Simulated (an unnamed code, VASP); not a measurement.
# Two plane-wave programs on KHfO2

```
K Hf O
1.0
     3.27965   -5.88324    0.00000
     3.27965    5.88324    0.00000
     0.00000    0.00000    5.93972
K Hf O
2 2 4
Direct
  0.89664 0.10336 0.32291
  0.10336 0.89664 0.82291
  0.46503 0.53497 0.82289
  0.53497 0.46503 0.32289
  0.29671 0.29672 0.07289
  0.70329 0.70328 0.57289
  0.29672 0.29671 0.57289
  0.70328 0.70329 0.07289
```

Alike in both runs: functional PBE; k mesh 4 × 4 × 4; occupations gaussian, width 0.1 eV; no spin polarisation.

The unnamed code relaxed the structure, and its values are those at the end. VASP's run is a single point on that final structure, the one shown.

|  | VASP | unnamed code |
| --- | --- | --- |
| version | VASP 6.6.1 | unnamed code |
| potentials or method | VASP PAW PBE potentials, release 64 (K_sv, Hf_pv, O), cutoff 520 eV | scalar-relativistic, plane waves, PAW |
| valence electrons in the cell | 62 | 94 |

The unnamed code gave:

| Property | Result |
| --- | --- |
| gap on the k mesh at the Fermi level (eV) | none |
| pressure (GPa) | 0.0 |
| rms of the force components (eV/Å) | 0.004 |

What did VASP give for the same quantities?

gap on the k mesh at the Fermi level (eV): none; pressure (GPa): -0.5; rms of the force components (eV/Å): 0.090.

A gap of «none» marks a metal or a gap that the smearing closes. With one functional, cell and mesh, what is left measures potentials, basis and numerics. VASP's potentials hold 62 valence electrons a cell and the unnamed code's 94, so a difference there can come from the potentials and not from the codes.

Spin-orbit coupling is off throughout.

Run times:

- unnamed code: 14 min of wall time on 1 thread of an Intel Xeon at 2.7 GHz, started by `dft run input.yaml --threads 1 --pin off --max-ram 2560MiB --backend cpu --events-out ev --progress --plain --runs-dir out`.

Each run was timed once on a host shared with other jobs, which can slow it. The unnamed code's time covers its whole relaxation, of 43 steps. The unnamed code was a development build. These times show the scale of the cost.
